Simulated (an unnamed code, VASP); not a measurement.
**One calculation of Ba, two programs**

```
CELL_PARAMETERS angstrom
-2.42500 2.42500 2.42500
2.42500 -2.42500 2.42500
2.42500 2.42500 -2.42500
ATOMIC_POSITIONS crystal
Ba 0.00000 0.00000 0.00000
```

Change from the starting cell: strain -0.030 along x and y, -0.030 along z, atoms carried along.

Alike in both runs: task single point; functional PBE; k mesh 14 × 14 × 14; occupations gaussian, width 0.15 eV; no spin polarisation.

```csv
,VASP,unnamed code
version,VASP 6.6.1,unnamed code
potentials or method,"VASP PAW PBE potentials, release 64 (Ba_sv)","scalar-relativistic, plane waves, PAW"
plane-wave cutoff (eV),520,420
valence electrons in the cell,10,10
```

|  | VASP | unnamed code | unnamed code less VASP |
| --- | --- | --- | --- |
| gap on the k mesh at the Fermi level (eV) | none | none | - |
| pressure (GPa) | 1.1 | 1.0 | -0.10 |

A gap of «none» marks a metal or a gap that the smearing closes.

Spin-orbit coupling is off throughout.

Time and hardware:

|  | VASP | unnamed code |
| --- | --- | --- |
| wall time | not given | 3.8 s |
| run on | 1 core | 1 thread |
| processor | AMD EPYC 9R45 (Zen 5) | virtual AMD Turin (Zen 5) |
| launch command | `mpirun -np 1 vasp_std > vasp.out` | `dft run input.yaml --threads 1 --pin off --max-ram 2560MiB --backend cpu --events-out ev --progress --plain --runs-dir out` |

Each run was timed once on a shared host, so it is rough. A time includes anything else that the run computed. The unnamed code was a development build.
